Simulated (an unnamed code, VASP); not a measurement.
## SnO2 in VASP and in the unnamed code

The input INCAR:

```
SYSTEM = SnO2
PREC = Accurate
ENCUT = 520
EDIFF = 1E-6
ISMEAR = 0
SIGMA = 0.02
LREAL = .False.
LASPH = .True.
NELM = 60
ALGO = Normal
ISIF = 2
LWAVE = .False.
LCHARG = .True.
GGA = PE
LELF = .True.
LVHAR = .True.
NBANDS = 35
```

The input KPOINTS:

```
Automatic mesh
0
Gamma
  12 12 4
  0 0 0
```

POSCAR

```
SnO2
1.0
    3.0609555958      0.0000000000      0.0000000000
   -1.5304777979      2.6508653059      0.0000000000
    0.0000000000      0.0000000000     10.2749040026
Sn O
2 4
Direct
    0.3333333333      0.6666666667      0.6250100700
    0.6666666667      0.3333333333      0.1250100700
    0.6666666667      0.3333333333      0.7434041200
    0.3333333333      0.6666666667      0.2434041200
    0.0000000000      0.0000000000      0.0065878100
    0.0000000000      0.0000000000      0.5065878100
```

Input for the unnamed code:

```yaml
crystal:
  lattice:
    - [3.0609555958, 0.0, 0.0]
    - [-1.5304777979, 2.6508653059, 0.0]
    - [0.0, 0.0, 10.2749040026]
  atoms:
    - { symbol: Sn, position: [0.3333333333, 0.6666666667, 0.62501007] }
    - { symbol: Sn, position: [0.6666666667, 0.3333333333, 0.12501007] }
    - { symbol: O, position: [0.6666666667, 0.3333333333, 0.74340412] }
    - { symbol: O, position: [0.3333333333, 0.6666666667, 0.24340412] }
    - { symbol: O, position: [0.0, 0.0, 0.00658781] }
    - { symbol: O, position: [0.0, 0.0, 0.50658781] }
basis:
  ecutwfc: 420
kpoints:
  mp_grid: { grid: [12, 12, 4] }
hamiltonian:
  xc: pbe
scf:
  occupations: { method: gaussian, width: 0.02 }
output:
  forces: true
  stress: true
  eigenvalues: true
  populations: true
```

Alike in both runs: task single point; functional PBE; k mesh 12 × 12 × 4; occupations gaussian, width 0.02 eV; no spin polarisation.

|  | VASP | unnamed code |
| --- | --- | --- |
| version | VASP 6.6.1 | unnamed code |
| potentials or method | VASP PAW PBE potentials, release 64 (Sn_d, O), cutoff 520 eV | scalar-relativistic, plane waves, PAW |
| valence electrons in the cell | 52 | 52 |

```csv
,VASP,unnamed code,unnamed code less VASP
gap on the k mesh at the Fermi level (eV),2.45,2.48,+0.029
least direct gap on the mesh (eV),2.54,2.56,+0.020
pressure (GPa),3.0,2.4,-0.61
"traceless stress, the component that is largest in VASP (GPa)",-18.72,-18.58,+0.146
rms of the force components (eV/Å),0.855,0.890,+0.0344
```

Atom by atom the forces differ by 0.034 eV/Å (rms over components). The functional is the same, so the differences come from potentials, cutoffs and numerics.
